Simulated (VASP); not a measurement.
System: OsClF, a slab with vacuum.

```
Os F Cl
1.0
     3.47529    0.00000    0.00000
    -1.73765    3.00969    0.00000
     0.00000    0.00000   29.01497
Os F Cl
1 1 1
Cartesian
  0.0000 0.0000 9.0160
  0.0000 2.0065 10.0339
  1.7376 1.0032 7.9500
```

Base run:

- Program: VASP 6.6.1
- Functional: PBE
- Potentials or basis: VASP PAW PBE potentials, release 64 (Os, F, Cl)
- Cutoff: 520 eV
- k mesh: 12 × 12 × 1
- Occupations: fermi-dirac, width 0.02 eV
- Spin: no spin polarisation

Its results: band gap on the k mesh 1.40 eV (least direct gap 1.72 eV); largest force 0.371 eV/Å.

Task: The run is repeated on the same cell with these changes: functional from PBE to r2SCAN; occupations from fermi-dirac, width 0.02 eV to gaussian, width 0.01 eV. What comes out?

Result: Band gap on the k mesh 1.84 eV (least direct gap 2.13 eV); largest force 0.196 eV/Å.

Caveats: spin-orbit coupling is left out, which moves the levels of the heavy elements; the PAW data sets were made with another functional, which shifts forces and pressure a little (at least some runs).

A k mesh can miss the band edges.

Wall-clock times with 3 atoms in the input: PBE single point, 4.7 min; r2SCAN single point, 16 min. They ran on one MPI rank of Intel Xeon 8259CL. Launch command: `mpirun -np 1 vasp_std > vasp.out`. Each time covers all that its run computed. The hosts were shared with other jobs, which can slow a run.
